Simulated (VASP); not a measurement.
# MnAl2B3 (P-6m2) in VASP: single point with PBE

Aim: the single point of MnAl2B3 with PBE.

Program: VASP 6.6.1. These are calculated values, not measurements. Logs are shortened: lines on timing, memory, paths and dates and some standing lists are left out, and cuts for length are marked.

### Step 1. The cell of the first run

It takes space group P-6m2 (No. 187, hexagonal). The conventional cell has a = 3.135 Å, b = 3.135 Å, c = 7.659 Å, α = 90.00°, β = 90.00°, γ = 120.00°. Within 2.7 Å of Mn (site symmetry -6m2) lie 6 B at 2.01 Å and 2 Al at 2.46 Å. Within 3.0 Å of Al (site symmetry 3m) lie 6 B at 2.27 to 2.40 Å and 1 Mn at 2.46 Å and 1 Al at 2.74 Å. B (site symmetry 3m) has 1 B at 1.75 Å and 3 Mn at 2.01 Å within 2.3 Å. Within 3.0 Å of B (site symmetry -6m2) lie 6 Al at 2.27 Å.

The cell was generated, and may not be a known phase.

### Step 2. Single point, PBE, collinear spin, ferromagnetic start

File INCAR:

```
SYSTEM = MnAl2B3
PREC = Accurate ; ENCUT = 500
EDIFF = 1E-6 ; ISMEAR = 0
SIGMA = 0.2 ; LREAL = .False.
LASPH = .True. ; NELM = 200
ALGO = Normal ; ISIF = 2
LWAVE = .False. ; LCHARG = .False.
ISPIN = 2 ; MAGMOM = 4 0 0 0 0 0
LORBIT = 11 ; LMAXMIX = 4
GGA = PE ; NBANDS = 27
GGA_COMPAT = .False.
```

File KPOINTS:

```
regular mesh
0
Gamma
  5 5 3
  0 0 0
```

File POSCAR:

```
MnAl2B3
1.0
    3.1348990685      0.0000000000      0.0000000000
   -1.5674495342      2.7149022316      0.0000000000
    0.0000000000      0.0000000000      7.6592898508
Mn Al B
1 2 3
Direct
    0.3333333333      0.6666666667      0.0000000000
    0.3333333333      0.6666666667      0.6791267158
    0.3333333333      0.6666666667      0.3208732842
    0.6666666667      0.3333333333      0.8858615286
    0.6666666667      0.3333333333      0.1141384714
    0.0000000000      0.0000000000      0.5000000000
```

Potentials or basis: VASP PAW PBE potentials, release 64 (Mn_pv, Al, B).

The run is started by

```sh
$ cat potpaw_PBE.64/Mn_pv/POTCAR potpaw_PBE.64/Al/POTCAR potpaw_PBE.64/B/POTCAR > POTCAR
$ mpirun -np 1 vasp_std > vasp.out
```

OUTCAR:

```text
SYSTEM = MnAl2B3
   PREC = Accurate
   ENCUT = 500
   EDIFF = 1E-6
   ISMEAR = 0
   LREAL = .False.
   LASPH = .True.
   NELM = 200
   ISIF = 2
   ISPIN = 2
   LORBIT = 11
   GGA = PE

 ion  position               nearest neighbor table
   1  0.333  0.667  0.000-   4 2.01   5 2.01   4 2.01   5 2.01   4 2.01   5 2.01   2 2.46   3 2.46

   2  0.333  0.667  0.679-   6 2.27   6 2.27   6 2.27   4 2.40   4 2.40   4 2.40   1 2.46   3 2.74

   3  0.333  0.667  0.321-   6 2.27   6 2.27   6 2.27   5 2.40   5 2.40   5 2.40   1 2.46   2 2.74

   4  0.667  0.333  0.886-   5 1.75   1 2.01   1 2.01   1 2.01   2 2.40   2 2.40   2 2.40
   5  0.667  0.333  0.114-   4 1.75   1 2.01   1 2.01   1 2.01   3 2.40   3 2.40   3 2.40
   6  0.000  0.000  0.500-   2 2.27   3 2.27   2 2.27   3 2.27   2 2.27   3 2.27

  LATTYP: Found a hexagonal cell.
 ALAT       =     3.1348990685
 C/A-ratio  =     2.4432333174

  Lattice vectors:

 A1 = (   3.1348990685,   0.0000000000,   0.0000000000)
 A2 = (  -1.5674495342,   2.7149022316,   0.0000000000)
 A3 = (   0.0000000000,   0.0000000000,   7.6592898508)

Analysis of symmetry for initial positions (statically):
=====================================================================
 Subroutine PRICEL returns:
 Original cell was already a primitive cell.

 Routine SETGRP: Setting up the symmetry group for a
 hexagonal supercell.

 Subroutine GETGRP returns: Found 12 space group operations
 (whereof 12 operations were pure point group operations)
 out of a pool of 24 trial point group operations.

The static configuration has the point symmetry D_3h.

Analysis of symmetry for dynamics (positions and initial velocities):
=====================================================================
 Subroutine PRICEL returns:
 Original cell was already a primitive cell.

 Routine SETGRP: Setting up the symmetry group for a
 hexagonal supercell.

 Subroutine GETGRP returns: Found 12 space group operations
 (whereof 12 operations were pure point group operations)
 out of a pool of 24 trial point group operations.

The dynamic configuration has the point symmetry D_3h.

Analysis of structural, dynamic, and magnetic symmetry:
=====================================================================
 Subroutine PRICEL returns:
 Original cell was already a primitive cell.

 Routine SETGRP: Setting up the symmetry group for a
 hexagonal supercell.

 Subroutine GETGRP returns: Found 12 space group operations
 (whereof 12 operations were pure point group operations)
 out of a pool of 24 trial point group operations.

The overall configuration has the point symmetry D_3h.

 Subroutine INISYM returns: Found 12 space group operations
 (whereof 12 operations are pure point group operations),
 and found     1 'primitive' translations

----------------------------------------------------------------------------------------

                                     Primitive cell

  volume of cell :      65.1878

  direct lattice vectors                    reciprocal lattice vectors
     3.134899069  0.000000000  0.000000000     0.318989536  0.184168695  0.000000000
    -1.567449534  2.714902232  0.000000000     0.000000000  0.368337389  0.000000000
     0.000000000  0.000000000  7.659289851     0.000000000  0.000000000  0.130560407

  length of vectors
     3.134899069  3.134899068  7.659289851     0.368337389  0.368337389  0.130560407

  position of ions in fractional coordinates (direct lattice)
     0.333333333  0.666666667  0.000000000
     0.333333333  0.666666667  0.679126716
     0.333333333  0.666666667  0.320873284
     0.666666667  0.333333333  0.885861529
     0.666666667  0.333333333  0.114138471
     0.000000000  0.000000000  0.500000000

  ion indices of the primitive-cell ions
   primitive index   ion index
                 1           1
                 2           2
                 3           3
                 4           4
                 5           5
                 6           6

----------------------------------------------------------------------------------------

[... 23 lines left out ...]

 Following reciprocal coordinates:
            Coordinates               Weight
  0.000000  0.000000  0.000000      1.000000
  0.200000 -0.000000  0.000000      6.000000
  0.400000 -0.000000  0.000000      6.000000
  0.200000  0.200000  0.000000      6.000000
  0.400000  0.200000  0.000000      6.000000
  0.000000  0.000000  0.333333      2.000000
  0.200000 -0.000000  0.333333     12.000000
  0.400000 -0.000000  0.333333     12.000000
  0.200000  0.200000  0.333333     12.000000
  0.400000  0.200000  0.333333     12.000000
   k-points           NKPTS =     10   k-points in BZ     NKDIM =     10   number of bands    NBANDS=     27
   number of dos      NEDOS =    301   number of ions     NIONS =      6
   total plane-waves  NPLWV =  32256
   dimension x,y,z NGX =    24 NGY =   24 NGZ =   56
   dimension x,y,z NGXF=    48 NGYF=   48 NGZF=  112
   ions per type =               1   2   3
   NGX,Y,Z   is equivalent  to a cutoff of  12.73, 12.73, 12.15 a.u.
   NGXF,Y,Z  is equivalent  to a cutoff of  25.45, 25.45, 24.31 a.u.
 SYSTEM =  MnAl2B3
   PREC   = accura    normal or accurate (medium, high low for compatibility)
   ISTART =      0    job   : 0-new  1-cont  2-samecut
   ICHARG =      2    charge: 1-file 2-atom 10-const
   ISPIN  =      2    spin polarized calculation?
   LNONCOLLINEAR =      F non collinear calculations
   LSORBIT =      F    spin-orbit coupling
   LASPH  =      T    aspherical Exc in radial PAW
   ENCUT  =  500.0 eV  36.75 Ry    6.06 a.u.   5.72  5.72 13.96*2*pi/ulx,y,z
   NELM   =    200;   NELMIN=  2; NELMDL= -5     # of ELM steps
   EDIFF  = 0.1E-05   stopping-criterion for ELM
   LREAL  =      F    real-space projection
[... 7 lines left out ...]
   TEBEG  =    0.0;   TEEND  =   0.0 temperature during run
   PSTRESS=    0.0 pullay stress
   NELECT =      28.0000    total number of electrons
   NUPDOWN=      -1.0000    fix difference up-down
   EMIN   =  10.00;   EMAX   =-10.00  energy-range for DOS
   EFERMI =   0.00;   METHOD = LEGACY
   ISMEAR =     0;   SIGMA  =   0.20  broadening in eV -4-tet -1-fermi 0-gaus
   EFERMI_NEDOS =   21; number of points for ismear=-14 and -15
   IALGO  =     38    algorithm
   IMIX   =      4    mixing-type and parameters
     AMIX     =   0.40;   BMIX     =  1.00
     AMIX_MAG =   1.60;   BMIX_MAG =  1.00
  volume/ion in A,a.u.               =      10.86        73.32
  Fermi-wavevector in a.u.,A,eV,Ry     =   1.235204  2.334197 20.758808  1.525729
  Thomas-Fermi vector in A             =   2.369863
   LORBIT       =     11    0 simple, 1 ext, 2 COOP (PROOUT), +10 PAW based schemes
   GGA     = PE    functional components
   LHFCALC =     F    Hartree Fock is set to
   AEXX    =    0.0000 exact exchange contribution
   IVDW    =     0    specifies the selected vdW correction
   LEPSILON=     F    determine dielectric tensor
   LRPA    =     F    only Hartree local field effects (RPA)
 spin polarized calculation
 Gauss-broadening in eV      SIGMA  =   0.20
  energy-cutoff  :      500.00
  volume of cell :       65.19
 maximum number of plane-waves:      1666
 NGX is ok and might be reduce to    24

 number of electron      27.9999993 magnetization       0.3492544

 Free energy of the ion-electron system (eV)
  ---------------------------------------------------
  ext. energy  EPLUGINS =         0.00000000
  ---------------------------------------------------
  free energy    TOTEN  =       -35.79799448 eV

  energy without entropy =      -35.74054542  energy(sigma->0) =      -35.76926995

 E-fermi :   7.1928     XC(G=0): -11.3378

 val. band max:        7.0721836831   @ k =   0.2000  -0.0000   0.3333
 cond. band min:       7.2205335834   @ k =   0.2000   0.2000   0.3333
 fundamental gap:      0.1483499003
 Fermi energy:         7.1928453900

 spin component 1

 k-point     1 :       0.0000    0.0000    0.0000
  band No.  band energies     occupation
      1     -40.7758      1.00000
      2     -40.7758      1.00000
      3     -40.5950      1.00000
      4      -4.6925      1.00000
      5      -2.9724      1.00000
      6      -1.8462      1.00000
[... 279 lines left out ...]
     25      17.5667      0.00000
     26      18.0273      0.00000
 Fermi energy:         7.1928453900

 spin component 2

 k-point     1 :       0.0000    0.0000    0.0000
  band No.  band energies     occupation
      1     -40.4394      1.00000
      2     -40.4394      1.00000
      3     -40.1713      1.00000
      4      -4.6808      1.00000
      5      -2.9532      1.00000
      6      -1.8369      1.00000
[... 279 lines left out ...]
     25      17.5849      0.00000
     26      18.0816      0.00000
 [bands above 26 left out]

------------------------ aborting loop because EDIFF is reached ----------------------------------------

  FORCE on cell =-STRESS in cart. coord.  units (eV):
  Direction    XX          YY          ZZ          XY          YZ          ZX
  --------------------------------------------------------------------------------------
  -------------------------------------------------------------------------------------
  Total       -0.0436438     -0.0436438      0.1386131     -0.0000000      0.0000000     -0.0000000
  in kB       -1.0726721     -1.0726721      3.4068157     -0.0000000      0.0000000     -0.0000000
  external PRESSURE =       0.4204905 kB  Pullay stress =       0.0000000 kB

 VOLUME and BASIS-vectors are now :
 -----------------------------------------------------------------------------
  energy-cutoff  :      500.00
  volume of cell :       65.19
      direct lattice vectors                 reciprocal lattice vectors
     3.134899069  0.000000000  0.000000000     0.318989536  0.184168695  0.000000000
    -1.567449534  2.714902232  0.000000000     0.000000000  0.368337389  0.000000000
     0.000000000  0.000000000  7.659289851     0.000000000  0.000000000  0.130560407

 POSITION                                       TOTAL-FORCE (eV/Angst)
 -----------------------------------------------------------------------------------
     -0.00000      1.80993      0.00000        -0.000000      0.000000      0.000000
     -0.00000      1.80993      5.20163        -0.000000      0.000000     -0.023074
     -0.00000      1.80993      2.45766        -0.000000      0.000000      0.023074
      1.56745      0.90497      6.78507         0.000000     -0.000000     -0.081579
      1.56745      0.90497      0.87422         0.000000     -0.000000      0.081579
      0.00000      0.00000      3.82964        -0.000000      0.000000      0.000000
 -----------------------------------------------------------------------------------
    total drift:                               -0.000000      0.000000     -0.000000

  FREE ENERGIE OF THE ION-ELECTRON SYSTEM (eV)
  ---------------------------------------------------
  free  energy   TOTEN  =       -35.7979944785 eV

  energy  without entropy=      -35.7405454188  energy(sigma->0) =      -35.76926995

 total charge

# of ion       s       p       d       tot
------------------------------------------
    1        0.413   6.463   5.409  12.284
    2        0.383   0.382   0.000   0.765
    3        0.383   0.382   0.000   0.765
    4        0.728   1.183   0.000   1.911
    5        0.728   1.183   0.000   1.911
    6        0.743   1.023   0.000   1.766
--------------------------------------------------
tot          3.376  10.617   5.409  19.402

 magnetization (x)

# of ion       s       p       d       tot
------------------------------------------
    1        0.008  -0.002   0.340   0.346
    2       -0.000  -0.000   0.000  -0.001
    3       -0.000  -0.000   0.000  -0.001
    4       -0.001  -0.006   0.000  -0.007
    5       -0.001  -0.006   0.000  -0.007
    6        0.000   0.004   0.000   0.004
--------------------------------------------------
tot          0.005  -0.012   0.340   0.334
```

Run time: 44 s. Hardware: 1 thread of Intel Xeon (Emerald Rapids), shared host; peak memory 0.2 GiB.

Results:

```yaml
Free_energy: -35.7980 eV
Pressure: 0.0 GPa
Largest_force: 0.082 eV/Å
Net_moment: 0.35 μB per cell
Site_moments: Mn +0.35; Al -0.00; B -0.01, +0.00 (each value once) μB
Valence_electrons_inside_the_program's_atomic_spheres: Mn 12.28; Al 0.77; B 1.91, 1.77 (each value once)
```

Forces on the atoms (eV/Å):
```
Mn   0.000  0.000  0.000
Al   0.000  0.000 -0.023
Al   0.000  0.000  0.023
B    0.000  0.000 -0.082
B    0.000  0.000  0.082
B    0.000  0.000  0.000
```

Levels at points of the mesh, in eV from the Fermi level:
Spin up:
```
           k point  band 11  band 12  band 13  band 14  band 15  band 16  band 17  band 18
(0.00, 0.00, 0.00)    -1.13    -1.13     0.97     2.80     2.80     5.12     5.12     5.91
```
Spin down:
```
           k point  band 11  band 12  band 13  band 14  band 15  band 16
(0.00, 0.00, 0.00)    -0.97    -0.97     1.37     2.81     2.81     5.22
```

Caveat: the k points lie up to 0.46 Å⁻¹ apart.
